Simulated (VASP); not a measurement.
# CdTe in VASP: notebook, part 2 of 2

VASP 6.6.1. The steps go on from the part before.

### Step 3. Single point, PBE+D3(BJ) (layers slid over each other)

Input file INCAR:

```
SYSTEM = CdTe
PREC = Accurate
ENCUT = 400
EDIFF = 1E-6
ISMEAR = 0
SIGMA = 0.05
LREAL = .FALSE.
LASPH = .TRUE.
NELM = 120
ALGO = Normal
ISIF = 2
LWAVE = .FALSE.
LCHARG = .TRUE.
LDIPOL = .TRUE.
IDIPOL = 3
DIPOL = 0.5 0.5 0.390
GGA = PE
IVDW = 12
LELF = .TRUE.
LVHAR = .TRUE.
LVACPOTAV = .TRUE.
NBANDS = 26
GGA_COMPAT = .FALSE.
NELMDL = -8
```

Input file KPOINTS:

```
regular mesh
0
G
  6 6 1
  0 0 0
```

Input file POSCAR:

```
CdTe
1.0
    4.6795460501      0.0000000000      0.0000000000
   -2.3397730250      4.0526057576      0.0000000000
    0.0000000000      0.0000000000     18.5599064158
Cd Te
2 2
Direct
    0.3333333333      0.6666666667      0.2710117764
    1.3333333333      0.6666666667      0.5366355946
    0.6666666667      0.3333333333      0.2424581191
    1.0000000000      1.0000000000      0.5080819373
```

Potentials or basis: VASP PAW PBE potentials, release 64 (Cd, Te).

Launch:

```bash
$ cat potpaw_PBE.64/Cd/POTCAR potpaw_PBE.64/Te/POTCAR > POTCAR
$ mpirun -np 1 vasp_std > vasp.out
```

OUTCAR:

```text
SYSTEM = CdTe
   PREC = Accurate
   ENCUT = 400
   EDIFF = 1E-6
   ISMEAR = 0
   LREAL = .FALSE.
   LASPH = .TRUE.
   NELM = 120
   ISIF = 2
   GGA = PE
   IVDW = 12
   NELMDL = -8
 IVDW          = 12

 ion  position               nearest neighbor table
   1  0.333  0.667  0.271-   3 2.75   3 2.75   3 2.75
   2  0.333  0.667  0.537-   4 2.75   4 2.75   4 2.75
   3  0.667  0.333  0.242-   1 2.75   1 2.75   1 2.75
   4  0.000  0.000  0.508-   2 2.75   2 2.75   2 2.75

  LATTYP: Found a hexagonal cell.
 ALAT       =     4.6795460501
 C/A-ratio  =     3.9661766798

  Lattice vectors:

 A1 = (   4.6795460501,   0.0000000000,   0.0000000000)
 A2 = (  -2.3397730250,   4.0526057576,   0.0000000000)
 A3 = (   0.0000000000,   0.0000000000,  18.5599064158)

Analysis of symmetry for initial positions (statically):
=====================================================================
 Subroutine PRICEL returns:
 Original cell was already a primitive cell.

 Routine SETGRP: Setting up the symmetry group for a
 hexagonal supercell.

 Subroutine GETGRP returns: Found  6 space group operations
 (whereof  6 operations were pure point group operations)
 out of a pool of 24 trial point group operations.

The static configuration has the point symmetry C_3v.

Analysis of symmetry for dynamics (positions and initial velocities):
=====================================================================
 Subroutine PRICEL returns:
 Original cell was already a primitive cell.

 Routine SETGRP: Setting up the symmetry group for a
 hexagonal supercell.

 Subroutine GETGRP returns: Found  6 space group operations
 (whereof  6 operations were pure point group operations)
 out of a pool of 24 trial point group operations.

The dynamic configuration has the point symmetry C_3v.

 Subroutine INISYM returns: Found  6 space group operations
 (whereof  6 operations are pure point group operations),
 and found     1 'primitive' translations

----------------------------------------------------------------------------------------

                                     Primitive cell

  volume of cell :     351.9767

  direct lattice vectors                    reciprocal lattice vectors
     4.679546050  0.000000000  0.000000000     0.213695942  0.123377409  0.000000000
    -2.339773025  4.052605758  0.000000000     0.000000000  0.246754819  0.000000000
     0.000000000  0.000000000 18.559906416     0.000000000  0.000000000  0.053879582

  length of vectors
     4.679546050  4.679546050 18.559906416     0.246754819  0.246754819  0.053879582

  position of ions in fractional coordinates (direct lattice)
     0.333333333  0.666666667  0.271011776
     0.333333333  0.666666667  0.536635595
     0.666666667  0.333333333  0.242458119
     0.000000000  0.000000000  0.508081937

  ion indices of the primitive-cell ions
   primitive index   ion index
                 1           1
                 2           2
                 3           3
                 4           4

----------------------------------------------------------------------------------------

 KPOINTS: regular mesh

Automatic generation of k-mesh.
 Grid dimensions read from file:
 generate k-points for:    6    6    1

 Generating k-lattice:

  Cartesian coordinates                     Fractional coordinates (reciprocal lattice)
     0.035615990  0.020562902  0.000000000     0.166666667  0.000000000  0.000000000
     0.000000000  0.041125803  0.000000000     0.000000000  0.166666667  0.000000000
     0.000000000  0.000000000  0.053879582     0.000000000  0.000000000  1.000000000

  Length of vectors
     0.041125803  0.041125803  0.053879582

  Shift w.r.t. Gamma in fractional coordinates (k-lattice)
     0.000000000  0.000000000  0.000000000

 Subroutine IBZKPT returns following result:
 ===========================================

 Found      7 irreducible k-points:

 Following reciprocal coordinates:
            Coordinates               Weight
  0.000000  0.000000  0.000000      1.000000
  0.166667  0.000000  0.000000      6.000000
  0.333333 -0.000000  0.000000      6.000000
  0.500000 -0.000000  0.000000      3.000000
  0.166667  0.166667  0.000000      6.000000
  0.333333  0.166667  0.000000     12.000000
  0.333333  0.333333  0.000000      2.000000
   k-points           NKPTS =      7   k-points in BZ     NKDIM =      7   number of bands    NBANDS=     26
   number of dos      NEDOS =    301   number of ions     NIONS =      4
   total plane-waves  NPLWV = 129024
   dimension x,y,z NGX =    32 NGY =   32 NGZ =  126
   dimension x,y,z NGXF=    64 NGYF=   64 NGZF=  252
   ions per type =               2   2
   NGX,Y,Z   is equivalent  to a cutoff of  11.37, 11.37, 11.29 a.u.
   NGXF,Y,Z  is equivalent  to a cutoff of  22.74, 22.74, 22.57 a.u.
 SYSTEM =  CdTe
   PREC   = accura    normal or accurate (medium, high low for compatibility)
   ISTART =      0    job   : 0-new  1-cont  2-samecut
   ICHARG =      2    charge: 1-file 2-atom 10-const
   ISPIN  =      1    spin polarized calculation?
   LNONCOLLINEAR =      F non collinear calculations
   LSORBIT =      F    spin-orbit coupling
   LASPH  =      T    aspherical Exc in radial PAW
   ENCUT  =  400.0 eV  29.40 Ry    5.42 a.u.   7.63  7.63 30.27*2*pi/ulx,y,z
   NELM   =    120;   NELMIN=  2; NELMDL= -8     # of ELM steps
   EDIFF  = 0.1E-05   stopping-criterion for ELM
   LREAL  =      F    real-space projection
   EDIFFG = 0.1E-04   stopping-criterion for IOM
   NSW    =      0    number of steps for IOM
   IBRION =     -1    ionic relax: 0-MD 1-quasi-New 2-CG
   NFREE  =      0    steps in history (QN), initial steepest desc. (CG)
   ISIF   =      2    stress and relaxation
   ISYM   =      2    0-nonsym 1-usesym 2-fastsym
   POTIM  = 0.5000    time-step for ionic-motion
   TEBEG  =    0.0;   TEEND  =   0.0 temperature during run
   PSTRESS=    0.0 pullay stress
   NELECT =      36.0000    total number of electrons
   NUPDOWN=      -1.0000    fix difference up-down
   EMIN   =  10.00;   EMAX   =-10.00  energy-range for DOS
   EFERMI =   0.00;   METHOD = LEGACY
   ISMEAR =     0;   SIGMA  =   0.05  broadening in eV -4-tet -1-fermi 0-gaus
   EFERMI_NEDOS =   21; number of points for ismear=-14 and -15
   IALGO  =     38    algorithm
   IMIX   =      4    mixing-type and parameters
     AMIX     =   0.40;   BMIX     =  1.00
     AMIX_MAG =   1.60;   BMIX_MAG =  1.00
  volume/ion in A,a.u.               =      87.99       593.81
  Fermi-wavevector in a.u.,A,eV,Ry     =   0.765604  1.446782  7.975055  0.586150
  Thomas-Fermi vector in A             =   1.865761
   LORBIT       =      0    0 simple, 1 ext, 2 COOP (PROOUT), +10 PAW based schemes
   GGA     = PE    functional components
   LHFCALC =     F    Hartree Fock is set to
   AEXX    =    0.0000 exact exchange contribution
   IVDW    =    12    specifies the selected vdW correction
   LEPSILON=     F    determine dielectric tensor
   LRPA    =     F    only Hartree local field effects (RPA)
 non-spin polarized calculation
 Gauss-broadening in eV      SIGMA  =   0.05
  energy-cutoff  :      400.00
  volume of cell :      351.98
 maximum number of plane-waves:      6421
 NGX is ok and might be reduce to    32
   NGX = 15   NGY = 15   NGZ = 61

 number of electron      36.0000008 magnetization

 dipolmoment           0.000000      0.000000     -0.153852 electrons x Angstroem

 Free energy of the ion-electron system (eV)
  ---------------------------------------------------
  ext. energy  EPLUGINS =         0.00000000
  ---------------------------------------------------
  free energy    TOTEN  =        -8.62592002 eV

  energy without entropy =       -8.62592002  energy(sigma->0) =       -8.62592002

 E-fermi :  -1.9570     XC(G=0):  -4.1552

 val. band max:       -2.1937346133   @ k =   0.0000   0.0000   0.0000
 cond. band min:      -1.6320925299   @ k =   0.0000   0.0000   0.0000
 fundamental gap:      0.5616420833
 Fermi energy:        -1.9570371626

 k-point     1 :       0.0000    0.0000    0.0000
  band No.  band energies     occupation
      1     -13.2810      2.00000
      2     -12.5580      2.00000
      3     -10.9335      2.00000
      4     -10.9335      2.00000
      5     -10.6713      2.00000
      6     -10.6713      2.00000
[... 192 lines left out ...]
     25       4.0746      0.00000
     26       4.0953      0.00000

------------------------ aborting loop because EDIFF is reached ----------------------------------------

 Edisp (eV)   -0.75820

 E8    (eV) :    -0.3472

  FORCE on cell =-STRESS in cart. coord.  units (eV):
  Direction    XX          YY          ZZ          XY          YZ          ZX
  --------------------------------------------------------------------------------------
  -------------------------------------------------------------------------------------
  Total      -0.27445    -0.27445    -0.80363    -0.00000     0.00000     0.00000
  in kB      -1.24928    -1.24928    -3.65810    -0.00000     0.00000     0.00000
  external pressure =       -2.05 kB  Pullay stress =        0.00 kB

 VOLUME and BASIS-vectors are now :
 -----------------------------------------------------------------------------
  energy-cutoff  :      400.00
  volume of cell :      351.98
      direct lattice vectors                 reciprocal lattice vectors
     4.679546050  0.000000000  0.000000000     0.213695942  0.123377409  0.000000000
    -2.339773025  4.052605758  0.000000000     0.000000000  0.246754819  0.000000000
     0.000000000  0.000000000 18.559906416     0.000000000  0.000000000  0.053879582

 POSITION                                       TOTAL-FORCE (eV/Angst)
 -----------------------------------------------------------------------------------
     -0.00000      2.70174      5.02995        -0.000000     -0.000000      0.079001
     -0.00000      2.70174      9.95991        -0.000000      0.000000     -0.013221
      2.33977      1.35087      4.50000         0.000000     -0.000000      0.035180
      0.00000      0.00000      9.42995         0.000000      0.000000     -0.100960
 -----------------------------------------------------------------------------------
    total drift:                                0.000001      0.000000      0.001034

  FREE ENERGIE OF THE ION-ELECTRON SYSTEM (eV)
  ---------------------------------------------------
  free  energy   TOTEN  =        -9.3841179945 eV

  energy  without entropy=       -9.3841179945  energy(sigma->0) =       -9.38411799

 vacuum level on the upper side and lower side of the slab         2.095         3.562
```

Wall time 2 min (1 thread of Intel Xeon 8481C, shared host); peak memory 0.36 GiB.

Results:

```yaml
Free_energy: -9.3841 eV
Largest_force: 0.101 eV/Å
Band_gap_on_the_k_mesh: 0.56 eV
Dispersion_energy_per_atom: -0.190 eV
```

Forces in eV/Å, atoms in the order of the input:
```
Cd   0.000  0.000  0.079
Cd   0.000  0.000 -0.013
Te   0.000  0.000  0.035
Te   0.000  0.000 -0.101
```

Caveat: the cell differs from its parent crystal (layers slid over each other); semilocal functionals underestimate gaps, and a narrow one can read as zero; spin-orbit coupling is left out, which moves the levels of the heavy elements.
